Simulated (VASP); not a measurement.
Wanted: the native input for a VASP 6.6.1 run.

- Task: single point
- Functional: PBEsol
- Potentials or basis: VASP PAW PBE potentials, release 64 (Co)
- Cutoff: 600 eV
- k mesh: 16 × 16 × 9
- Occupations: fermi-dirac, width 0.15 eV
- Spin: collinear spin, ferromagnetic start
- Starting moments: [2.5, 2.5] μB
- Dipole correction: no
- Further INCAR settings: ALGO = Normal; EDIFF = 1e-06; NBANDS = 20

The structure of Co lies in POSCAR:

```
Co
1.0
    2.5495491250      0.0000000000      0.0000000000
   -1.2747740500      2.2079740250      0.0000000000
    0.0000000000      0.0000000000      3.8674979179
Co
2
Direct
    0.6666666667      0.3333333333      0.2598610000
    0.3333333333      0.6666666667      0.7401390000
```

One way to write it, as run:

INCAR

```
SYSTEM = Co
ALGO = Normal
EDIFF = 1E-6
ENCUT = 600
GGA = PS
GGA_COMPAT = .False.
ISIF = 2
ISMEAR = -1
ISPIN = 2
LASPH = .True.
LCHARG = .True.
LELF = .True.
LMAXMIX = 4
LORBIT = 11
LREAL = .False.
LVHAR = .True.
LWAVE = .False.
MAGMOM = 2.5 2.5
NBANDS = 20
NELM = 200
PREC = Accurate
SIGMA = 0.15
```

KPOINTS

```
k-points
0
Gamma
  16 16 9
  0 0 0
```

Potentials or basis: VASP PAW PBE potentials, release 64 (Co).

Command:

```bash
$ cat potpaw_PBE.64/Co/POTCAR > POTCAR
$ mpirun -np 1 vasp_std > vasp.out
```

It gave:

```json
{
  "Pressure": "-9.2 GPa",
  "Largest force": "0.671 eV/Å",
  "Net moment": "3.14 μB per cell",
  "Site moments": "Co +1.58 μB",
  "Valence electrons inside the program's atomic spheres": "Co 8.28"
}
```

Caveat: the stress differs along the axes, from -15 to 2 GPa; the PAW data sets were made with another functional, which shifts forces and pressure a little.

Wall time 4.4 min on 1 thread of Oxide Virtual Turin-like Processor, on a shared host, peak memory 0.24 GiB.
